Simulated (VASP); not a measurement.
# WSeS in VASP: single point with PBEsol+D4

Aim: the single point of WSeS with PBEsol+D4.

Program: VASP 6.6.1. These are calculated values, not measurements. Logs are shortened: lines on timing, memory, paths and dates and some standing lists are left out, and cuts for length are marked.

## 1. The cell of the first run

The cell holds a slab with vacuum, 3 atoms: a = 3.125 Å, b = 3.125 Å, c = 24.520 Å, α = 90.00°, β = 90.00°, γ = 120.00°.

## 2. Single point, PBEsol+D4

Contents of INCAR:

```
SYSTEM = WSeS
PREC     = Accurate       ! precision mode
ENCUT    = 400            ! plane-wave cutoff, eV
EDIFF    = 1E-6           ! SCF threshold, eV
ISMEAR   = 0              ! smearing method
SIGMA    = 0.04           ! smearing width, eV
LREAL    = .False.        ! projectors in reciprocal space
LASPH    = .True.         ! aspherical terms in the spheres
NELM     = 120            ! most SCF steps
ALGO     = Normal         ! electronic algorithm
ISIF     = 2              ! what is computed and relaxed
LWAVE    = .False.        ! write WAVECAR
LCHARG   = .False.        ! write CHGCAR
LDIPOL   = .True.       
IDIPOL   = 3            
DIPOL    = 0.5 0.5 0.622
GGA      = PS             ! functional
IVDW     = 13             ! dispersion correction
NBANDS   = 20             ! bands
GGA_COMPAT= .False.      
NELMDL   = -8
```

Contents of KPOINTS:

```
regular mesh
0
Gamma
  12 12 1
  0 0 0
```

Contents of POSCAR:

```
WSeS
1.0
    3.1251710999      0.0000000000      0.0000000000
   -1.5625855500      2.7064775637      0.0000000000
    0.0000000000      0.0000000000     24.5200000000
S W Se
1 1 1
Direct
    0.3333333333      0.6666666667      0.5555081430
    0.6666666667      0.3333333333      0.6192159094
    0.3333333333      0.6666666667      0.6899909927
```

Potentials or basis: VASP PAW PBE potentials, release 64 (S, W_sv, Se).

Run with:

```console
$ cat potpaw_PBE.64/S/POTCAR potpaw_PBE.64/W_sv/POTCAR potpaw_PBE.64/Se/POTCAR > POTCAR
$ mpirun -np 1 vasp_std > vasp.out
```

OUTCAR:

```text
SYSTEM = WSeS
   PREC = Accurate
   ENCUT = 400
   EDIFF = 1E-6
   ISMEAR = 0
   LREAL = .False.
   LASPH = .True.
   NELM = 120
   ISIF = 2
   GGA = PS
   IVDW = 13
   NELMDL = -8

 ion  position               nearest neighbor table
   1  0.333  0.667  0.556-   2 2.39   2 2.39   2 2.39
   2  0.667  0.333  0.619-   1 2.39   1 2.39   1 2.39   3 2.50   3 2.50   3 2.50
   3  0.333  0.667  0.690-   2 2.50   2 2.50   2 2.50

  LATTYP: Found a hexagonal cell.
 ALAT       =     3.1251710999
 C/A-ratio  =     7.8459704177

  Lattice vectors:

 A1 = (   3.1251710999,   0.0000000000,   0.0000000000)
 A2 = (  -1.5625855500,   2.7064775637,   0.0000000000)
 A3 = (   0.0000000000,   0.0000000000,  24.5200000000)

Analysis of symmetry for initial positions (statically):
=====================================================================
 Subroutine PRICEL returns:
 Original cell was already a primitive cell.

 Routine SETGRP: Setting up the symmetry group for a
 hexagonal supercell.

 Subroutine GETGRP returns: Found  6 space group operations
 (whereof  6 operations were pure point group operations)
 out of a pool of 24 trial point group operations.

The static configuration has the point symmetry C_3v.

Analysis of symmetry for dynamics (positions and initial velocities):
=====================================================================
 Subroutine PRICEL returns:
 Original cell was already a primitive cell.

 Routine SETGRP: Setting up the symmetry group for a
 hexagonal supercell.

 Subroutine GETGRP returns: Found  6 space group operations
 (whereof  6 operations were pure point group operations)
 out of a pool of 24 trial point group operations.

The dynamic configuration has the point symmetry C_3v.

 Subroutine INISYM returns: Found  6 space group operations
 (whereof  6 operations are pure point group operations),
 and found     1 'primitive' translations

----------------------------------------------------------------------------------------

                                     Primitive cell

  volume of cell :     207.3952

  direct lattice vectors                    reciprocal lattice vectors
     3.125171100  0.000000000  0.000000000     0.319982480  0.184741971  0.000000000
    -1.562585550  2.706477564  0.000000000     0.000000000  0.369483942  0.000000000
     0.000000000  0.000000000 24.520000000     0.000000000  0.000000000  0.040783034

  length of vectors
     3.125171100  3.125171100 24.520000000     0.369483942  0.369483942  0.040783034

  position of ions in fractional coordinates (direct lattice)
     0.333333333  0.666666667  0.555508143
     0.666666667  0.333333333  0.619215909
     0.333333333  0.666666667  0.689990993

  ion indices of the primitive-cell ions
   primitive index   ion index
                 1           1
                 2           2
                 3           3

----------------------------------------------------------------------------------------

 KPOINTS: regular mesh

Automatic generation of k-mesh.
 Grid dimensions read from file:
 generate k-points for:   12   12    1

 Generating k-lattice:

  Cartesian coordinates                     Fractional coordinates (reciprocal lattice)
     0.026665207  0.015395164  0.000000000     0.083333333  0.000000000  0.000000000
     0.000000000  0.030790329  0.000000000     0.000000000  0.083333333  0.000000000
     0.000000000  0.000000000  0.040783034     0.000000000  0.000000000  1.000000000

  Length of vectors
     0.030790329  0.030790329  0.040783034

  Shift w.r.t. Gamma in fractional coordinates (k-lattice)
     0.000000000  0.000000000  0.000000000

 Subroutine IBZKPT returns following result:
 ===========================================

 Found     19 irreducible k-points:

 Following reciprocal coordinates:
            Coordinates               Weight
  0.000000  0.000000  0.000000      1.000000
  0.083333  0.000000  0.000000      6.000000
  0.166667  0.000000  0.000000      6.000000
  0.250000  0.000000  0.000000      6.000000
  0.333333 -0.000000  0.000000      6.000000
  0.416667 -0.000000  0.000000      6.000000
[... 11 lines left out ...]
  0.333333  0.250000  0.000000     12.000000
  0.333333  0.333333  0.000000      2.000000
   k-points           NKPTS =     19   k-points in BZ     NKDIM =     19   number of bands    NBANDS=     20
   number of dos      NEDOS =    301   number of ions     NIONS =      3
   total plane-waves  NPLWV =  64000
   dimension x,y,z NGX =    20 NGY =   20 NGZ =  160
   dimension x,y,z NGXF=    40 NGYF=   40 NGZF=  320
   ions per type =               1   1   1
   NGX,Y,Z   is equivalent  to a cutoff of  10.64, 10.64, 10.85 a.u.
   NGXF,Y,Z  is equivalent  to a cutoff of  21.28, 21.28, 21.70 a.u.
 SYSTEM =  WSeS
   PREC   = accura    normal or accurate (medium, high low for compatibility)
   ISTART =      0    job   : 0-new  1-cont  2-samecut
   ICHARG =      2    charge: 1-file 2-atom 10-const
   ISPIN  =      1    spin polarized calculation?
   LNONCOLLINEAR =      F non collinear calculations
   LSORBIT =      F    spin-orbit coupling
   LASPH  =      T    aspherical Exc in radial PAW
   ENCUT  =  400.0 eV  29.40 Ry    5.42 a.u.   5.10  5.10 39.99*2*pi/ulx,y,z
   NELM   =    120;   NELMIN=  2; NELMDL= -8     # of ELM steps
   EDIFF  = 0.1E-05   stopping-criterion for ELM
   LREAL  =      F    real-space projection
   EDIFFG = 0.1E-04   stopping-criterion for IOM
   NSW    =      0    number of steps for IOM
   IBRION =     -1    ionic relax: 0-MD 1-quasi-New 2-CG
   NFREE  =      0    steps in history (QN), initial steepest desc. (CG)
   ISIF   =      2    stress and relaxation
   ISYM   =      2    0-nonsym 1-usesym 2-fastsym
   POTIM  = 0.5000    time-step for ionic-motion
   TEBEG  =    0.0;   TEEND  =   0.0 temperature during run
   PSTRESS=    0.0 pullay stress
   NELECT =      26.0000    total number of electrons
   NUPDOWN=      -1.0000    fix difference up-down
   EMIN   =  10.00;   EMAX   =-10.00  energy-range for DOS
   EFERMI =   0.00;   METHOD = LEGACY
   ISMEAR =     0;   SIGMA  =   0.04  broadening in eV -4-tet -1-fermi 0-gaus
   EFERMI_NEDOS =   21; number of points for ismear=-14 and -15
   IALGO  =     38    algorithm
   IMIX   =      4    mixing-type and parameters
     AMIX     =   0.40;   BMIX     =  1.00
     AMIX_MAG =   1.60;   BMIX_MAG =  1.00
  volume/ion in A,a.u.               =      69.13       466.52
  Fermi-wavevector in a.u.,A,eV,Ry     =   0.819344  1.548336  9.133930  0.671325
  Thomas-Fermi vector in A             =   1.930132
   LORBIT       =      0    0 simple, 1 ext, 2 COOP (PROOUT), +10 PAW based schemes
   GGA     = PS    functional components
   LHFCALC =     F    Hartree Fock is set to
   AEXX    =    0.0000 exact exchange contribution
   IVDW    =    13    specifies the selected vdW correction
   LEPSILON=     F    determine dielectric tensor
   LRPA    =     F    only Hartree local field effects (RPA)
 non-spin polarized calculation
 Gauss-broadening in eV      SIGMA  =   0.04
  energy-cutoff  :      400.00
  volume of cell :      207.40
 maximum number of plane-waves:      3795
   NGX = 11   NGY = 11   NGZ = 79

 dipolmoment           0.000000      0.000000      0.000019 electrons x Angstroem

 number of electron      26.0000002 magnetization

 dipolmoment           0.000000      0.000000     -0.032724 electrons x Angstroem

 Free energy of the ion-electron system (eV)
  ---------------------------------------------------
  ext. energy  EPLUGINS =         0.00000000
  ---------------------------------------------------
  free energy    TOTEN  =       -24.14487437 eV

  energy without entropy =      -24.14487437  energy(sigma->0) =      -24.14487437

 E-fermi :  -1.8496     XC(G=0):  -3.3437

 val. band max:       -2.1791476499   @ k =   0.3333   0.3333   0.0000
 cond. band min:      -0.4846840610   @ k =   0.1667   0.1667   0.0000
 fundamental gap:      1.6944635889
 Fermi energy:        -1.8496026182

 k-point     1 :       0.0000    0.0000    0.0000
  band No.  band energies     occupation
      1     -75.9635      2.00000
      2     -40.3047      2.00000
      3     -40.0303      2.00000
      4     -40.0303      2.00000
      5     -17.3720      2.00000
      6     -15.8047      2.00000
[... 12 lines left out ...]
     19       3.1503      0.00000
     20       3.1953      0.00000

 k-point     2 :       0.0833    0.0000    0.0000
  band No.  band energies     occupation
      1     -75.9620      2.00000
      2     -40.2996      2.00000
      3     -40.0581      2.00000
      4     -40.0367      2.00000
      5     -17.2464      2.00000
      6     -15.7439      2.00000
[... 12 lines left out ...]
     19       3.3315      0.00000
     20       3.3742      0.00000

 k-point     3 :       0.1667    0.0000    0.0000
  band No.  band energies     occupation
      1     -75.9580      2.00000
      2     -40.2854      2.00000
      3     -40.1334      2.00000
      4     -40.0541      2.00000
      5     -16.8855      2.00000
      6     -15.5702      2.00000
[... 12 lines left out ...]
     19       3.7583      0.00000
     20       3.8167      0.00000

 k-point     4 :       0.2500    0.0000    0.0000
  band No.  band energies     occupation
      1     -75.9525      2.00000
      2     -40.2660      2.00000
      3     -40.2347      2.00000
      4     -40.0779      2.00000
      5     -16.3384      2.00000
      6     -15.3116      2.00000
[... 12 lines left out ...]
     19       4.3731      0.00000
     20       4.4799      0.00000

 k-point     5 :       0.3333   -0.0000    0.0000
  band No.  band energies     occupation
      1     -75.9470      2.00000
      2     -40.3344      2.00000
      3     -40.2465      2.00000
      4     -40.1016      2.00000
      5     -15.6982      2.00000
      6     -15.0198      2.00000
[... 12 lines left out ...]
     19       4.7659      0.00000
     20       5.1391      0.00000

 k-point     6 :       0.4167   -0.0000    0.0000
  band No.  band energies     occupation
      1     -75.9430      2.00000
      2     -40.4064      2.00000
      3     -40.2322      2.00000
      4     -40.1188      2.00000
      5     -15.1352      2.00000
      6     -14.7732      2.00000
[... 12 lines left out ...]
     19       4.9714      0.00000
     20       5.2937      0.00000

 k-point     7 :       0.5000    0.0000    0.0000
  band No.  band energies     occupation
      1     -75.9415      2.00000
      2     -40.4325      2.00000
      3     -40.2270      2.00000
      4     -40.1251      2.00000
      5     -14.9037      2.00000
      6     -14.6666      2.00000
[... 12 lines left out ...]
     19       5.2089      0.00000
     20       5.4179      0.00000
[... 162 lines left out ...]
 k-point    15 :       0.3333    0.1667    0.0000
  band No.  band energies     occupation
      1     -75.9415      2.00000
      2     -40.3823      2.00000
      3     -40.2270      2.00000
      4     -40.1776      2.00000
      5     -14.9409      2.00000
      6     -14.6581      2.00000
[... 12 lines left out ...]
     19       5.7130      0.00000
     20       6.3001      0.00000

 k-point    16 :       0.4167    0.1667    0.0000
  band No.  band energies     occupation
      1     -75.9402      2.00000
      2     -40.3996      2.00000
      3     -40.2225      2.00000
      4     -40.1885      2.00000
      5     -14.7427      2.00000
      6     -14.5513      2.00000
[... 12 lines left out ...]
     19       6.2285      0.00000
     20       6.7686      0.00000

 k-point    17 :       0.2500    0.2500    0.0000
  band No.  band energies     occupation
      1     -75.9415      2.00000
      2     -40.3584      2.00000
      3     -40.2270      2.00000
      4     -40.2022      2.00000
      5     -14.9533      2.00000
      6     -14.6548      2.00000
[... 12 lines left out ...]
     19       5.7691      0.00000
     20       6.0851      0.00000

 k-point    18 :       0.3333    0.2500    0.0000
  band No.  band energies     occupation
      1     -75.9395      2.00000
      2     -40.3629      2.00000
      3     -40.2429      2.00000
      4     -40.2199      2.00000
      5     -14.6513      2.00000
      6     -14.4791      2.00000
[... 12 lines left out ...]
     19       5.5389      0.00000
     20       6.7570      0.00000

 k-point    19 :       0.3333    0.3333    0.0000
  band No.  band energies     occupation
      1     -75.9387      2.00000
      2     -40.3297      2.00000
      3     -40.2930      2.00000
      4     -40.2173      2.00000
      5     -14.5531      2.00000
      6     -14.3967      2.00000
[... 12 lines left out ...]
     19       4.9964      0.00000
     20       7.0076      0.00000

------------------------ aborting loop because EDIFF is reached ----------------------------------------

 vacuum level on the upper side and lower side of the slab       (xc-potential included)        -0.355         0.329

  DFT-D4 for vdW energy calculation

  Edisp (eV):   -0.57699

  FORCE on cell =-STRESS in cart. coord.  units (eV):
  Direction    XX          YY          ZZ          XY          YZ          ZX
  --------------------------------------------------------------------------------------
  -------------------------------------------------------------------------------------
  Total       2.09901     2.09901     0.15549    -0.00000    -0.00000     0.00000
  in kB      16.21533    16.21533     1.20121    -0.00000    -0.00000     0.00000
  external pressure =       11.21 kB  Pullay stress =        0.00 kB

 VOLUME and BASIS-vectors are now :
 -----------------------------------------------------------------------------
  energy-cutoff  :      400.00
  volume of cell :      207.40
      direct lattice vectors                 reciprocal lattice vectors
     3.125171100  0.000000000  0.000000000     0.319982480  0.184741971  0.000000000
    -1.562585550  2.706477564  0.000000000     0.000000000  0.369483942  0.000000000
     0.000000000  0.000000000 24.520000000     0.000000000  0.000000000  0.040783034

 POSITION                                       TOTAL-FORCE (eV/Angst)
 -----------------------------------------------------------------------------------
     -0.00000      1.80432     13.62106         0.000000     -0.000000     -0.025099
      1.56259      0.90216     15.18317        -0.000000     -0.000000     -0.052582
     -0.00000      1.80432     16.91858        -0.000000      0.000000      0.077681
 -----------------------------------------------------------------------------------
    total drift:                               -0.000000      0.000001      0.000220

  FREE ENERGIE OF THE ION-ELECTRON SYSTEM (eV)
  ---------------------------------------------------
  free  energy   TOTEN  =       -24.7218599093 eV

  energy  without entropy=      -24.7218599093  energy(sigma->0) =      -24.72185991

 vacuum level on the upper side and lower side of the slab         2.767         3.485
```

Wall time 69 s (1 thread of AMD EPYC 7R13 (Zen 3), shared host); peak memory 0.23 GiB.

What came out:

- Free energy: -24.7219 eV
- Largest force: 0.078 eV/Å
- Band gap on the k mesh: 1.69 eV (least direct gap 2.22 eV)
- Dispersion energy per atom: -0.192 eV

Forces on the atoms (eV/Å):
```
S    0.000  0.000 -0.025
W    0.000  0.000 -0.053
Se   0.000  0.000  0.078
```

Caveat: the PAW data sets were made with another functional, which shifts forces and pressure a little; spin-orbit coupling is left out, which moves the levels of the heavy elements.
